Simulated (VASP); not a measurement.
# LaTl in VASP: single point with LDA

Aim: the single point of LaTl with LDA.

Program: VASP 6.6.1. These are calculated values, not measurements. Logs are shortened: lines on timing, memory, paths and dates and some standing lists are left out, and cuts for length are marked.

## 1. The cell of the first run

The cell holds a slab with vacuum, 4 atoms: a = 3.936 Å, b = 3.936 Å, c = 22.904 Å, α = 90.00°, β = 90.00°, γ = 90.00°.

## 2. Single point, LDA

INCAR

```
PREC = Accurate
ENCUT = 400
EDIFF = 1E-6
ISMEAR = 1
SIGMA = 0.01
LREAL = False
LASPH = True
NELM = 200
ALGO = Normal
ISIF = 2
LWAVE = False
LCHARG = False
LDIPOL = True
IDIPOL = 3
DIPOL = 0.5 0.5 0.500
GGA = CA
NBANDS = 32
GGA_COMPAT = False
LMAXMIX = 6
NELMDL = -8
```

KPOINTS

```
regular mesh
0
Gamma
  4 4 1
```

POSCAR

```
LaTl
1.0
    3.9360000000      0.0000000000      0.0000000000
    0.0000000000      3.9360000000      0.0000000000
    0.0000000000      0.0000000000     22.9040000000
La Tl
2 2
Direct
    0.0000000000      0.0000000000      0.3711142159
    0.0000000000      0.0000000000      0.5429619280
    0.5000000000      0.5000000000      0.4570380720
    0.5000000000      0.5000000000      0.6288857841
```

Potentials or basis: VASP PAW LDA potentials, release 64 (La, Tl_d).

Command:

```console
> cat potpaw_LDA.64/La/POTCAR potpaw_LDA.64/Tl_d/POTCAR > POTCAR
> mpirun -np 1 vasp_std > vasp.out
```

OUTCAR:

```text
PREC = Accurate
   ENCUT = 400
   EDIFF = 1E-6
   ISMEAR = 1
   LREAL = False
   LASPH = True
   NELM = 200
   ISIF = 2
   GGA = CA
   NELMDL = -8

 ion  position               nearest neighbor table
   1  0.000  0.000  0.371-   3 3.41   3 3.41   3 3.41   3 3.41
   2  0.000  0.000  0.543-   3 3.41   3 3.41   3 3.41   3 3.41   4 3.41   4 3.41   4 3.41   4 3.41

   3  0.500  0.500  0.457-   2 3.41   2 3.41   2 3.41   2 3.41   1 3.41   1 3.41   1 3.41   1 3.41
                             4 3.94
   4  0.500  0.500  0.629-   2 3.41   2 3.41   2 3.41   2 3.41   3 3.94

  LATTYP: Found a simple tetragonal cell.
 ALAT       =     3.9360000000
 C/A-ratio  =     5.8191056911

  Lattice vectors:

 A1 = (   3.9360000000,   0.0000000000,   0.0000000000)
 A2 = (   0.0000000000,   3.9360000000,   0.0000000000)
 A3 = (   0.0000000000,   0.0000000000,  22.9040000000)

Analysis of symmetry for initial positions (statically):
=====================================================================
 Subroutine PRICEL returns:
 Original cell was already a primitive cell.

 Routine SETGRP: Setting up the symmetry group for a
 simple tetragonal supercell.

 Subroutine GETGRP returns: Found  8 space group operations
 (whereof  8 operations were pure point group operations)
 out of a pool of 16 trial point group operations.

The static configuration has the point symmetry C_4v.

Analysis of symmetry for dynamics (positions and initial velocities):
=====================================================================
 Subroutine PRICEL returns:
 Original cell was already a primitive cell.

 Routine SETGRP: Setting up the symmetry group for a
 simple tetragonal supercell.

 Subroutine GETGRP returns: Found  8 space group operations
 (whereof  8 operations were pure point group operations)
 out of a pool of 16 trial point group operations.

The dynamic configuration has the point symmetry C_4v.

 Subroutine INISYM returns: Found  8 space group operations
 (whereof  8 operations are pure point group operations),
 and found     1 'primitive' translations

----------------------------------------------------------------------------------------

                                     Primitive cell

  volume of cell :     354.8310

  direct lattice vectors                    reciprocal lattice vectors
     3.936000000  0.000000000  0.000000000     0.254065041  0.000000000  0.000000000
     0.000000000  3.936000000  0.000000000     0.000000000  0.254065041  0.000000000
     0.000000000  0.000000000 22.904000000     0.000000000  0.000000000  0.043660496

  length of vectors
     3.936000000  3.936000000 22.904000000     0.254065041  0.254065041  0.043660496

  position of ions in fractional coordinates (direct lattice)
     0.000000000  0.000000000  0.371114216
     0.000000000  0.000000000  0.542961928
     0.500000000  0.500000000  0.457038072
     0.500000000  0.500000000  0.628885784

  ion indices of the primitive-cell ions
   primitive index   ion index
                 1           1
                 2           2
                 3           3
                 4           4

----------------------------------------------------------------------------------------

 KPOINTS: regular mesh

Automatic generation of k-mesh.
 Grid dimensions read from file:
 generate k-points for:    4    4    1

 Generating k-lattice:

  Cartesian coordinates                     Fractional coordinates (reciprocal lattice)
     0.063516260  0.000000000  0.000000000     0.250000000  0.000000000  0.000000000
     0.000000000  0.063516260  0.000000000     0.000000000  0.250000000  0.000000000
     0.000000000  0.000000000  0.043660496     0.000000000  0.000000000  1.000000000

  Length of vectors
     0.063516260  0.063516260  0.043660496

  Shift w.r.t. Gamma in fractional coordinates (k-lattice)
     0.000000000  0.000000000  0.000000000

 Subroutine IBZKPT returns following result:
 ===========================================

 Found      6 irreducible k-points:

 Following reciprocal coordinates:
            Coordinates               Weight
  0.000000  0.000000  0.000000      1.000000
  0.250000  0.000000  0.000000      4.000000
  0.500000  0.000000  0.000000      2.000000
  0.250000  0.250000  0.000000      4.000000
  0.500000  0.250000  0.000000      4.000000
  0.500000  0.500000  0.000000      1.000000
   k-points           NKPTS =      6   k-points in BZ     NKDIM =      6   number of bands    NBANDS=     32
   number of dos      NEDOS =    301   number of ions     NIONS =      4
   total plane-waves  NPLWV = 117600
   dimension x,y,z NGX =    28 NGY =   28 NGZ =  150
   dimension x,y,z NGXF=    56 NGYF=   56 NGZF=  300
   ions per type =               2   2
   NGX,Y,Z   is equivalent  to a cutoff of  11.83, 11.83, 10.89 a.u.
   NGXF,Y,Z  is equivalent  to a cutoff of  23.65, 23.65, 21.78 a.u.
 SYSTEM =  unknown system
   PREC   = accura    normal or accurate (medium, high low for compatibility)
   ISTART =      0    job   : 0-new  1-cont  2-samecut
   ICHARG =      2    charge: 1-file 2-atom 10-const
   ISPIN  =      1    spin polarized calculation?
   LNONCOLLINEAR =      F non collinear calculations
   LSORBIT =      F    spin-orbit coupling
   LASPH  =      T    aspherical Exc in radial PAW
   ENCUT  =  400.0 eV  29.40 Ry    5.42 a.u.   6.42  6.42 37.35*2*pi/ulx,y,z
   NELM   =    200;   NELMIN=  2; NELMDL= -8     # of ELM steps
   EDIFF  = 0.1E-05   stopping-criterion for ELM
   LREAL  =      F    real-space projection
   EDIFFG = 0.1E-04   stopping-criterion for IOM
   NSW    =      0    number of steps for IOM
   IBRION =     -1    ionic relax: 0-MD 1-quasi-New 2-CG
   NFREE  =      0    steps in history (QN), initial steepest desc. (CG)
   ISIF   =      2    stress and relaxation
   ISYM   =      2    0-nonsym 1-usesym 2-fastsym
   POTIM  = 0.5000    time-step for ionic-motion
   TEBEG  =    0.0;   TEEND  =   0.0 temperature during run
   PSTRESS=    0.0 pullay stress
   NELECT =      48.0000    total number of electrons
   NUPDOWN=      -1.0000    fix difference up-down
   EMIN   =  10.00;   EMAX   =-10.00  energy-range for DOS
   EFERMI =   0.00;   METHOD = LEGACY
   ISMEAR =     1;   SIGMA  =   0.01  broadening in eV -4-tet -1-fermi 0-gaus
   EFERMI_NEDOS =   21; number of points for ismear=-14 and -15
   IALGO  =     38    algorithm
   IMIX   =      4    mixing-type and parameters
     AMIX     =   0.40;   BMIX     =  1.00
     AMIX_MAG =   1.60;   BMIX_MAG =  1.00
  volume/ion in A,a.u.               =      88.71       598.63
  Fermi-wavevector in a.u.,A,eV,Ry     =   0.840391  1.588109  9.609211  0.706257
  Thomas-Fermi vector in A             =   1.954765
   LORBIT       =      0    0 simple, 1 ext, 2 COOP (PROOUT), +10 PAW based schemes
   GGA     = CA    functional components
   LHFCALC =     F    Hartree Fock is set to
   AEXX    =    0.0000 exact exchange contribution
   IVDW    =     0    specifies the selected vdW correction
   LEPSILON=     F    determine dielectric tensor
   LRPA    =     F    only Hartree local field effects (RPA)
 non-spin polarized calculation
 Methfessel and Paxton  Order N= 1 SIGMA  =   0.01
  energy-cutoff  :      400.00
  volume of cell :      354.83
 maximum number of plane-waves:      6477
 NGX is ok and might be reduce to    28
   NGX = 13   NGY = 13   NGZ = 75

 dipolmoment           0.000000      0.000000     -0.082163 electrons x Angstroem

 number of electron      48.0000009 magnetization

 dipolmoment           0.000000      0.000000      0.084219 electrons x Angstroem

 Free energy of the ion-electron system (eV)
  ---------------------------------------------------
  ext. energy  EPLUGINS =         0.00000000
  ---------------------------------------------------
  free energy    TOTEN  =       -16.70035606 eV

  energy without entropy =      -16.69993072  energy(sigma->0) =      -16.70021428

 E-fermi :   0.4720     XC(G=0):  -4.5190

 val. band max:        0.4076536782   @ k =   0.2500   0.0000   0.0000
 cond. band min:       0.4749989499   @ k =   0.2500   0.2500   0.0000
 fundamental gap:      0.0673452717
 Fermi energy:         0.4720068669

 k-point     1 :       0.0000    0.0000    0.0000
  band No.  band energies     occupation
      1     -33.0383      2.00000
      2     -32.5188      2.00000
      3     -16.8534      2.00000
      4     -16.4946      2.00000
      5     -16.4946      2.00000
      6     -16.3398      2.00000
[... 24 lines left out ...]
     31       1.3834      0.00000
     32       1.4674      0.00000

 k-point     2 :       0.2500    0.0000    0.0000
  band No.  band energies     occupation
      1     -33.0201      2.00000
      2     -32.4995      2.00000
      3     -16.8147      2.00000
      4     -16.7511      2.00000
      5     -16.4717      2.00000
      6     -16.3196      2.00000
[... 24 lines left out ...]
     31       1.4132      0.00000
     32       1.4299      0.00000

 k-point     3 :       0.5000    0.0000    0.0000
  band No.  band energies     occupation
      1     -33.0017      2.00000
      2     -32.4800      2.00000
      3     -16.9979      2.00000
      4     -16.7693      2.00000
      5     -16.5816      2.00000
      6     -16.4488      2.00000
[... 24 lines left out ...]
     31       1.4781      0.00000
     32       1.5175      0.00000

 k-point     4 :       0.2500    0.2500    0.0000
  band No.  band energies     occupation
      1     -33.0021      2.00000
      2     -32.4805      2.00000
      3     -16.7823      2.00000
      4     -16.7288      2.00000
      5     -16.7157      2.00000
      6     -16.2922      2.00000
[... 24 lines left out ...]
     31       1.3735      0.00000
     32       1.4152      0.00000

 k-point     5 :       0.5000    0.2500    0.0000
  band No.  band energies     occupation
      1     -32.9840      2.00000
      2     -32.4614      2.00000
      3     -16.9606      2.00000
      4     -16.7468      2.00000
      5     -16.6929      2.00000
      6     -16.5394      2.00000
[... 24 lines left out ...]
     31       1.4167      0.00000
     32       1.4789      0.00000

 k-point     6 :       0.5000    0.5000    0.0000
  band No.  band energies     occupation
      1     -32.9663      2.00000
      2     -32.4427      2.00000
      3     -16.9236      2.00000
      4     -16.9236      2.00000
      5     -16.7234      2.00000
      6     -16.4957      2.00000
[... 24 lines left out ...]
     31       1.3997      0.00000
     32       1.5084      0.00000

------------------------ aborting loop because EDIFF is reached ----------------------------------------

 vacuum level on the upper side and lower side of the slab       (xc-potential included)         0.325        -0.633

  FORCE on cell =-STRESS in cart. coord.  units (eV):
  Direction    XX          YY          ZZ          XY          YZ          ZX
  --------------------------------------------------------------------------------------
  -------------------------------------------------------------------------------------
  Total       -4.5275313     -4.5275313     -2.5680158      0.0000000      0.0000000      0.0000000
  in kB      -20.4432779    -20.4432779    -11.5954272      0.0000000      0.0000000      0.0000000
  external PRESSURE =     -17.4939944 kB  Pullay stress =       0.0000000 kB

 VOLUME and BASIS-vectors are now :
 -----------------------------------------------------------------------------
  energy-cutoff  :      400.00
  volume of cell :      354.83
      direct lattice vectors                 reciprocal lattice vectors
     3.936000000  0.000000000  0.000000000     0.254065041  0.000000000  0.000000000
     0.000000000  3.936000000  0.000000000     0.000000000  0.254065041  0.000000000
     0.000000000  0.000000000 22.904000000     0.000000000  0.000000000  0.043660496

 POSITION                                       TOTAL-FORCE (eV/Angst)
 -----------------------------------------------------------------------------------
      0.00000      0.00000      8.50000         0.000000     -0.000000      0.566811
      0.00000      0.00000     12.43600        -0.000000     -0.000000      0.195228
      1.96800      1.96800     10.46800        -0.000000      0.000000     -0.305576
      1.96800      1.96800     14.40400        -0.000000     -0.000000     -0.456463
 -----------------------------------------------------------------------------------
    total drift:                                0.000000      0.000000      0.000044

  FREE ENERGIE OF THE ION-ELECTRON SYSTEM (eV)
  ---------------------------------------------------
  free  energy   TOTEN  =       -16.7003560582 eV

  energy  without entropy=      -16.6999307214  energy(sigma->0) =      -16.70021428

 vacuum level on the upper side and lower side of the slab         4.467         3.481
```

It took 3.5 min on 1 thread of Intel Xeon 8481C, shared host; peak memory 0.29 GiB.

Results:

```
Free energy            : -16.7004 eV
Largest force          : 0.567 eV/Å
Band gap on the k mesh : zero (bands 24 and 25 overlap by 0.66 eV)
```

Forces in eV/Å, atoms in the order of the input:
```
La   0.000  0.000  0.567
La   0.000  0.000  0.195
Tl   0.000  0.000 -0.306
Tl   0.000  0.000 -0.456
```

Levels at points of the mesh, in eV from the Fermi level:
```
           k point  band 22  band 23  band 24  band 25  band 26  band 27
(0.00, 0.00, 0.00)    -0.90    -0.54    -0.31     0.01     0.67     0.67
(0.50, 0.00, 0.00)    -1.27    -0.27     0.02     0.20     0.24     0.64
(0.50, 0.50, 0.00)    -2.04    -1.62    -0.64    -0.64     0.49     0.71
```

Caveat: the k points lie up to 0.40 Å⁻¹ apart, too coarse for converged energies and pressures of a metal; spin-orbit coupling is left out, which moves the levels of the heavy elements.

The gap in the log of VASP goes by the Fermi energy; the results here count the filled bands.